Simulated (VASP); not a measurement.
Crystal: Si2P3.

```
CELL_PARAMETERS angstrom
4.77335 0.00000 0.00000
0.00000 4.77335 0.00000
0.00000 0.00000 4.77335
ATOMIC_POSITIONS crystal
Si 0.00000 0.00000 0.00000
Si 0.50000 0.50000 0.50000
P 0.00000 0.50000 0.50000
P 0.50000 0.00000 0.50000
P 0.50000 0.50000 0.00000
```

The cell was generated, and may not be a known phase.

| Quantity | Value |
| --- | --- |
| Program | VASP 6.6.1 |
| Task | relaxation of cell and atoms |
| Functional | PBE |
| Potentials or basis | VASP PAW PBE potentials, release 64 (Si, P) |
| Cutoff | 500 eV |
| k mesh | 4 × 4 × 4 |
| Occupations | gaussian, width 0.2 eV |
| Spin | no spin polarisation |

At the start: pressure -9.8 GPa; volume 21.75 Å³/atom.

Task: Where does the relaxation end?

Result: Over 3 steps the energy falls by 131.1 meV/atom and the volume is 18.09 Å³/atom (-16.8 %); space group Pm-3m (No. 221, to 0.1 Å) before and after.

The path:
| step | energy change (eV) | largest force (eV/Å) | pressure (GPa) | volume (Å³) |
| --- | --- | --- | --- | --- |
| 1 | 0.0000 | 0.0000 | -9.81 | 108.76 |
| 2 | -0.6502 | 0.0000 | 1.25 | 89.11 |
| 3 | -0.6555 | 0.0000 | 0.04 | 90.46 |

Final structure:
```
Si P
1.0
     4.48896    0.00000    0.00000
     0.00000    4.48896    0.00000
     0.00000    0.00000    4.48896
Si P
2 3
Direct
  0.00000 0.00000 0.00000
  0.50000 0.50000 0.50000
  0.00000 0.50000 0.50000
  0.50000 0.00000 0.50000
  0.50000 0.50000 0.00000
```

Caveat: the volume moved by over 15 % at a fixed basis, so the end points are rough; an odd number of electrons without spin polarisation forces a metal; a magnetic or distorted state may lie lower.

Timing: the PBE cell relaxation behind this (5 atoms in its input) took 38 s of wall time on one MPI rank of Intel Xeon (Emerald Rapids). The command was `mpirun -np 1 vasp_std > vasp.out`. The host was shared with other jobs, which can slow a run.
